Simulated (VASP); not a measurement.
Write the native input for VASP 6.6.1 that does the following.

```yaml
Task: single point
Functional: LDA
Potentials_or_basis: VASP PAW LDA potentials, release 64 (Mg, O)
Cutoff: 600 eV
k_mesh: 9 × 9 × 9
Occupations: gaussian, width 0.02 eV
Spin: no spin polarisation
Dipole_correction: no
Further_INCAR_settings: ALGO = Normal; EDIFF = 1e-06; NBANDS = 11
```

The structure of MgO lies in POSCAR:

```
MgO
1.0
   -0.0221901551      2.0789401531      2.0789401531
    2.0789401531     -0.0221901551      2.0789401531
    2.0789401531      2.0789401531     -0.0221901551
Mg O
1 1
Direct
    0.0000000000      0.0000000000      0.0000000000
    0.5000000000      0.5000000000      0.5000000000
```

This cell differs from its parent crystal: strained cell.

These files were run (other wordings do the same):

INCAR

```
PREC     = Accurate       # precision mode
ENCUT    = 600            # plane-wave cutoff, eV
EDIFF    = 1E-6           # SCF threshold, eV
ISMEAR   = 0              # smearing method
SIGMA    = 0.02           # smearing width, eV
LREAL    = F              # projectors in reciprocal space
LASPH    = T              # aspherical terms in the spheres
NELM     = 120            # most SCF steps
ALGO     = Normal         # electronic algorithm
ISIF     = 2              # what is computed and relaxed
LWAVE    = F              # write WAVECAR
LCHARG   = F              # write CHGCAR
NBANDS   = 11             # bands
GGA_COMPAT= F
```

KPOINTS

```
regular mesh
0
Gamma
  9 9 9
```

Potentials or basis: VASP PAW LDA potentials, release 64 (Mg, O).

Launch:

```console
$ cat potpaw_LDA.64/Mg/POTCAR potpaw_LDA.64/O/POTCAR > POTCAR
$ mpirun -np 1 vasp_std > vasp.out
```

It gave:

| Property | Result |
| --- | --- |
| Pressure | -4.4 GPa |
| Band gap on the k mesh | 4.80 eV |

Caveat: the cell differs from its parent crystal (strained cell); the cell stands under tension.

It took 7.4 s on 1 thread of Intel Xeon 8481C, on a shared host, peak memory 0.14 GiB.
